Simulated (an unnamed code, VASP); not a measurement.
**One calculation of TaNb2O5, two programs**

```
Ta Nb O
1.0
     3.70100    0.00000    0.00000
     0.00000    3.70100    0.00000
     0.00000    0.00000    6.85482
Ta Nb O
1 2 5
Cartesian
  1.8505 1.8505 0.0000
  0.0000 0.0000 1.6504
  0.0000 0.0000 5.2044
  0.0000 0.0000 0.0000
  0.0000 1.8505 5.0743
  1.8505 0.0000 5.0743
  0.0000 1.8505 1.7805
  1.8505 0.0000 1.7805
```

Alike in both runs: task relaxation of cell and atoms; functional PBE; k mesh 3 × 3 × 2; occupations gaussian, width 0.15 eV; no spin polarisation.

|  | VASP | unnamed code |
| --- | --- | --- |
| version | VASP 6.6.1 | unnamed code |
| potentials or method | VASP PAW PBE potentials, release 64 (Ta_pv, Nb_sv, O), cutoff 600 eV | scalar-relativistic, plane waves, PAW |
| valence electrons in the cell | 67 | 69 |

VASP gave:

```
gap on the k mesh at the Fermi level, each at its own relaxed structure (eV) : none
relaxed volume (Å³/atom)                                                     : 13.97
relaxed cell length with the largest relative difference (Å)                 : 3.943
```

Q: What did the unnamed code give for the same quantities?

A: gap on the k mesh at the Fermi level, each at its own relaxed structure (eV): none; relaxed volume (Å³/atom): 13.99; relaxed cell length with the largest relative difference (Å): 3.946.

A gap of «none» marks a metal or a gap that the smearing closes. VASP's potentials hold 67 valence electrons a cell and the unnamed code's 69, so a difference there can come from the potentials and not from the codes.

The k mesh is coarse, so the values compare programs but aren't converged. Neither program's run includes spin-orbit coupling. Noted on VASP's run: the volume moved by over 15 %.

Time and hardware:

|  | VASP | unnamed code |
| --- | --- | --- |
| wall time | not given | 24 s |
| run on | 1 core | 1 thread |
| processor | AMD EPYC 9R45 (Zen 5) | Intel Xeon at 2.7 GHz |
| launch command | `mpirun -np 1 vasp_std > vasp.out` | `dft run input.yaml --threads 1 --pin off --max-ram 2560MiB --backend cpu --events-out ev --progress --plain --runs-dir out` |

Each time is that of a single run on a shared host, so it is rough. The unnamed code's time covers its whole relaxation, of 9 steps. The unnamed code was a development build. These times show the scale of the cost.
